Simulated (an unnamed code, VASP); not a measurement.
**NbAlP2SO12 in VASP and in the unnamed code**

```
Al Nb P S O
1.0
     7.46451   -4.28607    0.00000
     7.46451    4.28607    0.00000
    -4.96262    0.00000    7.35737
Al Nb P S O
2 2 4 2 24
Direct
  0.14004 0.64416 0.93282
  0.64416 0.14004 0.43282
  0.84918 0.36747 0.08170
  0.36747 0.84918 0.58170
  0.51730 0.45310 0.24426
  0.95786 0.76831 0.24421
  0.76831 0.95786 0.74421
  0.45310 0.51730 0.74426
  0.26401 0.02575 0.24695
  0.02575 0.26401 0.74695
  0.34856 0.49316 0.08021
  0.23541 0.86285 0.08551
  0.99330 0.73712 0.07842
  0.73712 0.99330 0.57842
  0.86285 0.23541 0.58551
  0.49316 0.34856 0.58021
  0.63423 0.50148 0.91787
  0.78422 0.13779 0.91632
  0.00972 0.27638 0.91191
  0.27638 0.00972 0.41191
  0.13779 0.78422 0.41632
  0.50148 0.63423 0.41787
  0.28438 0.55403 0.78392
  0.93849 0.78603 0.78191
  0.05354 0.43043 0.77353
  0.43043 0.05354 0.27353
  0.78603 0.93849 0.28191
  0.55403 0.28438 0.28392
  0.70311 0.42964 0.22534
  0.09446 0.20398 0.22549
  0.93667 0.58383 0.21965
  0.58383 0.93667 0.71965
  0.20398 0.09446 0.72549
  0.42964 0.70311 0.72534
```

Alike in both runs: task electric field gradients; functional r2SCAN; k mesh 3 × 3 × 3; occupations fermi-dirac, width 0.02 eV; no spin polarisation.

```csv
,VASP,unnamed code
version,VASP 6.6.1,unnamed code
potentials or method,"VASP PAW PBE potentials, release 64 (Al, Nb_sv, P, S, O)","plane-wave PAW, scalar-relativistic"
plane-wave cutoff (eV),520,500
valence electrons in the cell,208,208
```

```tsv
	VASP	unnamed code	unnamed code less VASP
gap on the k mesh at the Fermi level (eV)	3.00	3.02	+0.019
pressure (GPa)	-7.0	-5.9	+1.08
traceless stress, the component that is largest in VASP (GPa)	-0.33	-0.31	+0.019
rms of the force components (eV/Å)	0.266	0.216	-0.0504
size of Vzz on the site where it differs most (V/Å²)	52.7	47.6	-5.13
```

VASP's potentials were made for PBE, not for r2SCAN. Atom by atom the forces differ by 0.084 eV/Å (rms over components).

Time and hardware:

- unnamed code: 281 s of wall time on 1 thread of an Arm Neoverse V2, started by `dft run input.yaml --threads 1 --pin off --max-ram 2560MiB --backend cpu --events-out ev --progress --plain --runs-dir out`.

Each time is that of a single run on a host shared with other jobs, which can slow it. A time includes anything else that the run computed. The unnamed code was a development build. These times show the scale of the cost.
